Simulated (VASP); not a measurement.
# Al in VASP: a series of runs

Al is run at these levels: r2SCAN; tasks: single point.

Program: VASP 6.6.1. These are calculated values, not measurements. Logs are shortened: lines on timing, memory, paths and dates and some standing lists are left out, and cuts for length are marked.

## 1. The cell of the first run

The typed cell holds 2 atoms: a = 3.810 Å, b = 3.810 Å, c = 2.834 Å, α = 90.00°, β = 132.28°, γ = 90.00°.

## 2. Single point, r2SCAN

POSCAR

```
Al
1.0
    3.8101767369      0.0000000000     -0.0015066218
    0.0000000000      3.8101770348      0.0000000000
   -1.9059233496      0.0000000000      2.0978312635
Al
2
Direct
    0.0000000000      0.0000000000      0.0000000000
    0.5000000000      0.5000000000      0.0000000000
```

INCAR.step1

```
SYSTEM = Al
PREC = Accurate
ENCUT = 520
ISMEAR = 0
SIGMA = 0.1
LREAL = .False.
LASPH = .True.
NELM = 60
NBANDS = 10
GGA = PE
ALGO = Normal
EDIFF = 1E-4
LWAVE = .True.
LCHARG = .False.
```

INCAR.step2

```
SYSTEM = Al
PREC = Accurate
ENCUT = 520
EDIFF = 1E-6
ISMEAR = 0
SIGMA = 0.1
LREAL = .False.
LASPH = .True.
NELM = 60
ALGO = Normal
ISIF = 2
LWAVE = .False.
LCHARG = .False.
METAGGA = R2SCAN
LMIXTAU = .True.
NBANDS = 10
ISTART = 1
```

KPOINTS

```
Automatic mesh
0
Gamma
  9 9 16
  0 0 0
```

Potentials or basis: VASP PAW PBE potentials, release 64 (Al).

Command:

```bash
$ cat potpaw_PBE.64/Al/POTCAR > POTCAR
$ cp INCAR.step1 INCAR
$ mpirun -np 1 vasp_std > vasp.out
$ cp INCAR.step2 INCAR
$ mpirun -np 1 vasp_std > vasp.out
```

OUTCAR:

```text
SYSTEM = Al
   PREC = Accurate
   ENCUT = 520
   EDIFF = 1E-6
   ISMEAR = 0
   LREAL = .False.
   LASPH = .True.
   NELM = 60
   ISIF = 2
   METAGGA = R2SCAN
   ISTART = 1

 ion  position               nearest neighbor table
   1  0.000  0.000  0.000-   2 2.69   2 2.69   2 2.69   2 2.69   2 2.83   2 2.83   2 2.83   2 2.83

   2  0.500  0.500  0.000-   1 2.69   1 2.69   1 2.69   1 2.69   1 2.83   1 2.83   1 2.83   1 2.83

  LATTYP: Found a simple monoclinic cell.
 ALAT       =     2.8320942722
 B/A-ratio  =     1.3453567108
 C/A-ratio  =     1.0007902526
 COS(beta)  =    -0.0957225801

  Lattice vectors:

 A1 = (   1.9042533873,   0.0000000000,   2.0963246417)
 A2 = (   0.0000000000,  -3.8101770348,   0.0000000000)
 A3 = (   1.9059233496,   0.0000000000,  -2.0978312635)

Analysis of symmetry for initial positions (statically):
=====================================================================
 Subroutine PRICEL returns following result:

  LATTYP: Found a base centered monoclinic cell.
 ALAT       =     3.8101770348
 B/A-ratio  =     1.0000000000
 C/A-ratio  =     0.7432972920
 COS(beta)  =    -0.6720907307

  Lattice vectors:

 A1 = (  -1.9050883684,   1.9050885174,   0.0007533109)
 A2 = (  -1.9050883684,  -1.9050885174,   0.0007533109)
 A3 = (   1.9042533873,  -0.0000000000,   2.0963246417)

   2 primitive cells build up your supercell.

 Routine SETGRP: Setting up the symmetry group for a
 simple monoclinic supercell.

 Subroutine GETGRP returns: Found  4 space group operations
 (whereof  4 operations were pure point group operations)
 out of a pool of  4 trial point group operations.

The static configuration has the point symmetry C_2h.

Analysis of symmetry for dynamics (positions and initial velocities):
=====================================================================
 Subroutine PRICEL returns following result:

  LATTYP: Found a base centered monoclinic cell.
 ALAT       =     3.8101770348
 B/A-ratio  =     1.0000000000
 C/A-ratio  =     0.7432972920
 COS(beta)  =    -0.6720907307

  Lattice vectors:

 A1 = (  -1.9050883684,   1.9050885174,   0.0007533109)
 A2 = (  -1.9050883684,  -1.9050885174,   0.0007533109)
 A3 = (   1.9042533873,  -0.0000000000,   2.0963246417)

   2 primitive cells build up your supercell.

 Routine SETGRP: Setting up the symmetry group for a
 simple monoclinic supercell.

 Subroutine GETGRP returns: Found  4 space group operations
 (whereof  4 operations were pure point group operations)
 out of a pool of  4 trial point group operations.

The dynamic configuration has the point symmetry C_2h.

 Subroutine INISYM returns: Found  4 space group operations
 (whereof  4 operations are pure point group operations),
 and found     2 'primitive' translations

----------------------------------------------------------------------------------------

                                     Primitive cell

  volume of cell :      15.2221

  direct lattice vectors                    reciprocal lattice vectors
    -1.905088368  1.905088517  0.000753311    -0.262360779  0.262454996  0.238322535
    -1.905088368 -1.905088517  0.000753311    -0.262360779 -0.262454996  0.238322535
     1.904253387 -0.000000000  2.096324642     0.000188558  0.000000000  0.476854070

  length of vectors
     2.694202019  2.694202019  2.832094272     0.441036772  0.441036772  0.476854108

  position of ions in fractional coordinates (direct lattice)
     0.000000000  0.000000000  0.000000000

  ion indices of the primitive-cell ions
   primitive index   ion index
                 1           1

----------------------------------------------------------------------------------------

 KPOINTS: Automatic mesh

Automatic generation of k-mesh.
 Grid dimensions read from file:
 generate k-points for:    9    9   16

 Generating k-lattice:

  Cartesian coordinates                     Fractional coordinates (reciprocal lattice)
     0.029172149  0.000000000  0.026503504     0.111111111  0.000000000  0.000000000
     0.000000000  0.029161666  0.000000000     0.000000000  0.111111111  0.000000000
     0.000011785  0.000000000  0.029803379     0.000000000  0.000000000  0.062500000

  Length of vectors
     0.039413830  0.029161666  0.029803382

  Shift w.r.t. Gamma in fractional coordinates (k-lattice)
     0.000000000  0.000000000  0.000000000

 Subroutine IBZKPT returns following result:
 ===========================================

 Found    365 irreducible k-points:

 Following reciprocal coordinates:
            Coordinates               Weight
  0.000000  0.000000  0.000000      1.000000
  0.111111  0.000000  0.000000      2.000000
  0.222222  0.000000  0.000000      2.000000
  0.333333  0.000000  0.000000      2.000000
  0.444444  0.000000  0.000000      2.000000
  0.000000  0.111111  0.000000      2.000000
[... 16 lines left out ...]
  0.222222  0.444444  0.000000      4.000000
  0.333333  0.444444  0.000000      4.000000
 [... further k-points ...]
   k-points           NKPTS =    365   k-points in BZ     NKDIM =    365   number of bands    NBANDS=     10
   number of dos      NEDOS =    301   number of ions     NIONS =      2
   total plane-waves  NPLWV =  18816
   dimension x,y,z NGX =    28 NGY =   28 NGZ =   24
   dimension x,y,z NGXF=    56 NGYF=   56 NGZF=   48
   ions per type =               2
   NGX,Y,Z   is equivalent  to a cutoff of  12.22, 12.22, 14.08 a.u.
   NGXF,Y,Z  is equivalent  to a cutoff of  24.43, 24.43, 28.15 a.u.
 SYSTEM =  Al
   PREC   = accura    normal or accurate (medium, high low for compatibility)
   ISTART =      1    job   : 0-new  1-cont  2-samecut
   ICHARG =      0    charge: 1-file 2-atom 10-const
   ISPIN  =      1    spin polarized calculation?
   LNONCOLLINEAR =      F non collinear calculations
   LSORBIT =      F    spin-orbit coupling
   LASPH  =      T    aspherical Exc in radial PAW
   ENCUT  =  520.0 eV  38.22 Ry    6.18 a.u.   7.08  7.08  5.27*2*pi/ulx,y,z
   NELM   =     60;   NELMIN=  2; NELMDL=  0     # of ELM steps
   EDIFF  = 0.1E-05   stopping-criterion for ELM
   LREAL  =      F    real-space projection
   EDIFFG = 0.1E-04   stopping-criterion for IOM
   NSW    =      0    number of steps for IOM
   IBRION =     -1    ionic relax: 0-MD 1-quasi-New 2-CG
   NFREE  =      0    steps in history (QN), initial steepest desc. (CG)
   ISIF   =      2    stress and relaxation
   ISYM   =      2    0-nonsym 1-usesym 2-fastsym
   POTIM  = 0.5000    time-step for ionic-motion
   TEBEG  =    0.0;   TEEND  =   0.0 temperature during run
   PSTRESS=    0.0 pullay stress
   NELECT =       6.0000    total number of electrons
   NUPDOWN=      -1.0000    fix difference up-down
   EMIN   =  10.00;   EMAX   =-10.00  energy-range for DOS
   EFERMI =   0.00;   METHOD = LEGACY
   ISMEAR =     0;   SIGMA  =   0.10  broadening in eV -4-tet -1-fermi 0-gaus
   EFERMI_NEDOS =   21; number of points for ismear=-14 and -15
   IALGO  =     38    algorithm
   IMIX   =      4    mixing-type and parameters
     AMIX     =   0.40;   BMIX     =  1.00
     AMIX_MAG =   1.60;   BMIX_MAG =  1.00
  volume/ion in A,a.u.               =      15.22       102.72
  Fermi-wavevector in a.u.,A,eV,Ry     =   0.952702  1.800345 12.349202  0.907641
  Thomas-Fermi vector in A             =   2.081289
   LORBIT       =      0    0 simple, 1 ext, 2 COOP (PROOUT), +10 PAW based schemes
   METAGGA = R2SCAN    functional components
   LHFCALC =     F    Hartree Fock is set to
   AEXX    =    0.0000 exact exchange contribution
   IVDW    =     0    specifies the selected vdW correction
   LEPSILON=     F    determine dielectric tensor
   LRPA    =     F    only Hartree local field effects (RPA)
 non-spin polarized calculation
 Gauss-broadening in eV      SIGMA  =   0.10
  energy-cutoff  :      520.00
  volume of cell :       30.44
 maximum number of plane-waves:       830
   NGX = 15   NGY = 15   NGZ = 11

 number of electron       6.0000000 magnetization

 Free energy of the ion-electron system (eV)
  ---------------------------------------------------
  ext. energy  EPLUGINS =         0.00000000
  ---------------------------------------------------
  free energy    TOTEN  =       -13.41881364 eV

  energy without entropy =      -13.41642759  energy(sigma->0) =      -13.41762062

 E-fermi :   8.8733     XC(G=0): -11.2117

 val. band max:        8.8731626067   @ k =   0.3333   0.0000   0.0625
 cond. band min:       8.8878726313   @ k =   0.1111   0.4444   0.1875
 fundamental gap:      0.0147100246
 Fermi energy:         8.8732842185

 k-point     1 :       0.0000    0.0000    0.0000
  band No.  band energies     occupation
      1      -3.5429      2.00000
      2       6.0865      2.00000
      3       7.8790      2.00000
      4      14.0662      0.00000
      5      14.3791      0.00000
      6      15.0887      0.00000
      7      19.0537      0.00000
      8      21.9944      0.00000
      9      23.2051      0.00000
     10      23.2056      0.00000

 k-point     2 :       0.1111    0.0000    0.0000
  band No.  band energies     occupation
      1      -3.2991      2.00000
      2       6.3064      2.00000
      3       8.0753      2.00000
      4      11.2801      0.00000
      5      14.7617      0.00000
      6      16.5022      0.00000
      7      20.0552      0.00000
      8      20.8854      0.00000
      9      21.4665      0.00000
     10      22.8668      0.00000

 k-point     3 :       0.2222    0.0000    0.0000
  band No.  band energies     occupation
      1      -2.5703      2.00000
      2       6.9669      2.00000
      3       7.6564      2.00000
      4       9.2037      0.00000
      5      15.2175      0.00000
      6      16.9046      0.00000
      7      17.7221      0.00000
      8      18.8093      0.00000
      9      23.1006      0.00000
     10      23.3905      0.00000
[... 248 lines left out ...]
 k-point    23 :       0.2222    0.4444    0.0000
  band No.  band energies     occupation
      1      -0.4664      2.00000
      2       0.7012      2.00000
      3       9.9357      0.00000
      4      11.0438      0.00000
      5      16.9753      0.00000
      6      18.0097      0.00000
      7      18.5198      0.00000
      8      19.9079      0.00000
      9      20.4436      0.00000
     10      21.9373      0.00000

 k-point    24 :       0.3333    0.4444    0.0000
  band No.  band energies     occupation
      1       0.7189      2.00000
      2       1.8727      2.00000
      3       7.0343      2.00000
      4       8.1498      2.00000
      5      17.7731      0.00000
      6      18.8011      0.00000
      7      19.6412      0.00000
      8      21.1049      0.00000
      9      21.6532      0.00000
     10      21.9508      0.00000

 [... further k-points ...]

------------------------ aborting loop because EDIFF is reached ----------------------------------------

  FORCE on cell =-STRESS in cart. coord.  units (eV):
  Direction    XX          YY          ZZ          XY          YZ          ZX
  --------------------------------------------------------------------------------------
  -------------------------------------------------------------------------------------
  Total        1.4899233      1.5269946     -0.0699530      0.0000000      0.0000000     -0.0035250
  in kB       78.4096871     80.3606265     -3.6813917      0.0000000      0.0000000     -0.1855085
  external PRESSURE =      51.6963073 kB  Pullay stress =       0.0000000 kB

 VOLUME and BASIS-vectors are now :
 -----------------------------------------------------------------------------
  energy-cutoff  :      520.00
  volume of cell :       30.44
      direct lattice vectors                 reciprocal lattice vectors
     3.810176737  0.000000000 -0.001506622     0.262549337  0.000000000  0.238531535
     0.000000000  3.810177035  0.000000000     0.000000000  0.262454996  0.000000000
    -1.905923350  0.000000000  2.097831263     0.000188558  0.000000000  0.476854070

 POSITION                                       TOTAL-FORCE (eV/Angst)
 -----------------------------------------------------------------------------------
      0.00000      0.00000      0.00000         0.000000     -0.000000      0.000000
      1.90509      1.90509     -0.00075        -0.000000      0.000000     -0.000000
 -----------------------------------------------------------------------------------
    total drift:                               -0.000000     -0.000000     -0.000000

  FREE ENERGIE OF THE ION-ELECTRON SYSTEM (eV)
  ---------------------------------------------------
  free  energy   TOTEN  =       -13.4188136413 eV

  energy  without entropy=      -13.4164275949  energy(sigma->0) =      -13.41762062
```

Run time: 2 min. Hardware: 1 thread of Intel Xeon 6975P-C (Granite Rapids), shared host; peak memory 0.21 GiB.

What came out:

```
Free energy            : -13.4188 eV
Pressure               : 5.2 GPa
Band gap on the k mesh : zero (bands 3 and 4 overlap by 11.41 eV)
```

Caveat: the stress differs along the axes, from -0 to 8 GPa; the PAW data sets were made with another functional, which shifts forces and pressure a little.

## 3. Single point, r2SCAN

POSCAR is that of step 2.

INCAR.step1

```
SYSTEM = Al
PREC = Accurate
ENCUT = 520
ISMEAR = 0
SIGMA = 0.1
LREAL = .FALSE.
LASPH = .TRUE.
NELM = 80
ISYM = 0
NBANDS = 10
GGA = PE
ALGO = Normal
EDIFF = 1E-4
LWAVE = .TRUE.
LCHARG = .FALSE.
```

INCAR.step2

```
SYSTEM = Al
PREC = Accurate
ENCUT = 520
EDIFF = 1E-7
ISMEAR = 0
SIGMA = 0.1
LREAL = .FALSE.
LASPH = .TRUE.
NELM = 80
ALGO = Normal
ISIF = 2
LWAVE = .FALSE.
LCHARG = .FALSE.
METAGGA = R2SCAN
LMIXTAU = .TRUE.
ISYM = 0
NBANDS = 10
ISTART = 1
```

KPOINTS

```
regular mesh
0
G
  9 9 16
  0 0 0
```

Potentials or basis: VASP PAW PBE potentials, release 64 (Al).

Command:

```bash
$ cat potpaw_PBE.64/Al/POTCAR > POTCAR
$ cp INCAR.step1 INCAR
$ mpirun -np 1 vasp_std > vasp.out
$ cp INCAR.step2 INCAR
$ mpirun -np 1 vasp_std > vasp.out
```

Run time: 4.2 min. Hardware: 1 thread of Intel Xeon 6975P-C (Granite Rapids), shared host; peak memory 0.27 GiB.

The run converged. Its results:

```yaml
Free_energy: -13.4188 eV
Pressure: 5.2 GPa
Band_gap_on_the_k_mesh: zero (bands 3 and 4 overlap by 11.41 eV)
```

Stress tensor (GPa, compression positive):
```
 7.84  0.00 -0.02
 0.00  8.03  0.00
-0.02  0.00 -0.37
```

Levels at points of the mesh, in eV from the Fermi level:
```tsv
k point	band 1	band 2	band 3	band 4	band 5	band 6
(0.00, 0.00, 0.00)	-12.42	-2.79	-0.99	5.19	5.51	6.22
(0.00, 0.00, 0.50)	-4.32	-3.05	-2.79	-0.99	5.19	5.51
```

Caveat: the stress differs along the axes, from -0 to 8 GPa; the PAW data sets were made with another functional, which shifts forces and pressure a little.

## 4. Single point, r2SCAN

This run uses another cell than the first one, of 15.33 Å³/atom.

POSCAR

```
Al
1.0
    3.8101770348      0.0000000000      0.0000000000
    0.0000000000      3.8101770348      0.0000000000
   -1.9050885174      0.0000000000      2.1116288219
Al
2
Direct
    0.0000000000      0.0000000000      0.0000000000
    0.5000000000      0.5000000000      0.0000000000
```

INCAR.step1

```
  PREC = Accurate
  ENCUT = 520
  ISMEAR = 0
  SIGMA = 0.1
  LREAL = False
  LASPH = True
  NELM = 80
  NBANDS = 10
  ISYM = 0
  GGA = PE
  ALGO = Normal
  EDIFF = 1E-4
  LWAVE = True
  LCHARG = False
```

INCAR.step2

```
  PREC = Accurate
  ENCUT = 520
  EDIFF = 1E-7
  ISMEAR = 0
  SIGMA = 0.1
  LREAL = False
  LASPH = True
  NELM = 80
  ALGO = Normal
  ISIF = 2
  LWAVE = False
  LCHARG = False
  METAGGA = R2SCAN
  LMIXTAU = True
  NBANDS = 10
  ISYM = 0
  ISTART = 1
```

KPOINTS

```
Automatic mesh
0
Gamma
  9 9 16
```

Command:

```bash
$ cat potpaw_PBE.64/Al/POTCAR > POTCAR
$ cp INCAR.step1 INCAR
$ mpirun -np 1 vasp_std > vasp.out
$ cp INCAR.step2 INCAR
$ mpirun -np 1 vasp_std > vasp.out
```

Run time: 3.9 min. Hardware: 1 thread of Intel Xeon 6975P-C (Granite Rapids), shared host; peak memory 0.27 GiB.

Results (log left out):

```yaml
Free_energy: -13.4174 eV
Pressure: 4.5 GPa
Band_gap_on_the_k_mesh: zero (bands 3 and 4 overlap by 11.31 eV)
```

Stress tensor (GPa, compression positive):
```
 7.62  0.00 -0.02
 0.00  7.78  0.00
-0.02  0.00 -1.77
```

Levels at points of the mesh, in eV from the Fermi level:
```tsv
k point	band 1	band 2	band 3	band 4	band 5	band 6
(0.00, 0.00, 0.00)	-12.36	-2.73	-0.94	5.18	5.41	6.18
(0.00, 0.00, 0.50)	-4.36	-3.13	-2.73	-0.94	5.19	5.41
```

Caveat: the stress differs along the axes, from -2 to 8 GPa; the PAW data sets were made with another functional, which shifts forces and pressure a little.
